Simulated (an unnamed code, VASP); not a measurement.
# SnO: VASP beside the unnamed code

The input INCAR:

```
SYSTEM = SnO
ALGO = Normal
DIPOL = 0.5 0.5 0.500
EDIFF = 1E-6
ENCUT = 520
GGA = PE
IDIPOL = 3
ISIF = 2
ISMEAR = 0
IVDW = 12
KPAR = 4
LASPH = .TRUE.
LCHARG = .TRUE.
LDIPOL = .TRUE.
LREAL = Auto
LVACPOTAV = .TRUE.
LVHAR = .TRUE.
LWAVE = .FALSE.
NBANDS = 116
NELM = 100
PREC = Accurate
SIGMA = 0.1
```

KPOINTS

```
k-points
0
G
  9 9 1
  0 0 0
```

POSCAR

```
SnO
1.0
    3.8360583204      0.0000000000      0.0000000000
   -0.0000106613      3.8360583204      0.0000000000
    0.0000000000      0.0000000000     36.3529200406
Sn O
10 10
Direct
    0.9998905329      0.9998905329      0.2063107996
    0.4998732403      0.4998732403      0.2700529955
    0.0001094671      0.0001094671      0.3372198508
    0.5001267597      0.5001267597      0.4009620468
    0.9998905329      0.9998905329      0.4681289020
    0.4998732403      0.4998732403      0.5318710980
    0.0001094671      0.0001094671      0.5990379532
    0.5001267597      0.5001267597      0.6627801492
    0.9998905329      0.9998905329      0.7299470045
    0.4998732403      0.4998732403      0.7936892004
    0.9998239589      0.4998149234      0.2381830175
    0.4998149234      0.9998239589      0.2381830175
    0.0001760411      0.5001850766      0.3690920687
    0.5001850766      0.0001760411      0.3690920687
    0.9998239589      0.4998149234      0.5000011200
    0.4998149234      0.9998239589      0.5000011200
    0.0001760411      0.5001850766      0.6309101712
    0.5001850766      0.0001760411      0.6309101712
    0.9998239589      0.4998149234      0.7618192224
    0.4998149234      0.9998239589      0.7618192224
```

Input for the unnamed code:

```yaml
crystal:
  lattice:
    - [3.8360583204, 0.0, 0.0]
    - [-1.06613e-05, 3.8360583204, 0.0]
    - [0.0, 0.0, 36.3529200406]
  atoms:
    - { symbol: Sn, position: [0.9998905329, 0.9998905329, 0.2063107996] }
    - { symbol: O, position: [0.9998239589, 0.4998149234, 0.2381830175] }
    - { symbol: O, position: [0.4998149234, 0.9998239589, 0.2381830175] }
    - { symbol: Sn, position: [0.4998732403, 0.4998732403, 0.2700529955] }
    - { symbol: Sn, position: [0.0001094671, 0.0001094671, 0.3372198508] }
    - { symbol: O, position: [0.0001760411, 0.5001850766, 0.3690920687] }
    - { symbol: O, position: [0.5001850766, 0.0001760411, 0.3690920687] }
    - { symbol: Sn, position: [0.5001267597, 0.5001267597, 0.4009620468] }
    - { symbol: Sn, position: [0.9998905329, 0.9998905329, 0.468128902] }
    - { symbol: O, position: [0.9998239589, 0.4998149234, 0.50000112] }
    - { symbol: O, position: [0.4998149234, 0.9998239589, 0.50000112] }
    - { symbol: Sn, position: [0.4998732403, 0.4998732403, 0.531871098] }
    - { symbol: Sn, position: [0.0001094671, 0.0001094671, 0.5990379532] }
    - { symbol: O, position: [0.0001760411, 0.5001850766, 0.6309101712] }
    - { symbol: O, position: [0.5001850766, 0.0001760411, 0.6309101712] }
    - { symbol: Sn, position: [0.5001267597, 0.5001267597, 0.6627801492] }
    - { symbol: Sn, position: [0.9998905329, 0.9998905329, 0.7299470045] }
    - { symbol: O, position: [0.9998239589, 0.4998149234, 0.7618192224] }
    - { symbol: O, position: [0.4998149234, 0.9998239589, 0.7618192224] }
    - { symbol: Sn, position: [0.4998732403, 0.4998732403, 0.7936892004] }
basis:
  ecutwfc: 420
kpoints:
  mp_grid: { grid: [9, 9, 1] }
hamiltonian:
  xc: pbe
  dispersion: d3bj
scf:
  occupations: { method: gaussian, width: 0.1 }
output:
  forces: true
  stress: true
  eigenvalues: true
  write_density: true
  write_potential: true
  elf: true
  volumetric_format: npy
efield:
  axis: 3
  dipole_correction: true
  ramp_width: 0.04
```

Alike in both runs: task single point; functional PBE; dispersion D3(BJ); k mesh 9 × 9 × 1; occupations gaussian, width 0.1 eV; no spin polarisation.

|  | VASP | unnamed code |
| --- | --- | --- |
| version | VASP 6.6.1 | unnamed code |
| potentials or method | VASP PAW PBE potentials, release 64 (Sn_d, O) | scalar-relativistic, plane waves, PAW |
| plane-wave cutoff (eV) | 520 | 420 |
| valence electrons in the cell | 200 | 200 |

The unnamed code gave:

| Property | Result |
| --- | --- |
| gap on the k mesh at the Fermi level (eV) | 0.33 |
| least direct gap on the mesh (eV) | 1.76 |
| rms of the force components (eV/Å) | 0.043 |

What did VASP give for the same quantities?

gap on the k mesh at the Fermi level (eV): 0.34; least direct gap on the mesh (eV): 1.73; rms of the force components (eV/Å): 0.070.

The unnamed code's warnings: xc potential rough in thin density.

Time and hardware:

|  | VASP | unnamed code |
| --- | --- | --- |
| wall time | not given | 150 s |
| run on | 4 cores (one MPI rank each) | 2 threads |
| processor | Intel Xeon Platinum 8259CL (Skylake/Cascade Lake) | Arm Neoverse V2 |
| launch command | `mpirun -np 4 vasp_std > vasp.out` | `dft run input.yaml --threads 2 --pin off --max-ram 5120MiB --backend cpu --events-out ev --progress --plain --runs-dir out` |

Each time is that of a single run on a host shared with other jobs, which can slow it. A time includes anything else that the run computed. The unnamed code was a development build. These times show the scale of the cost.
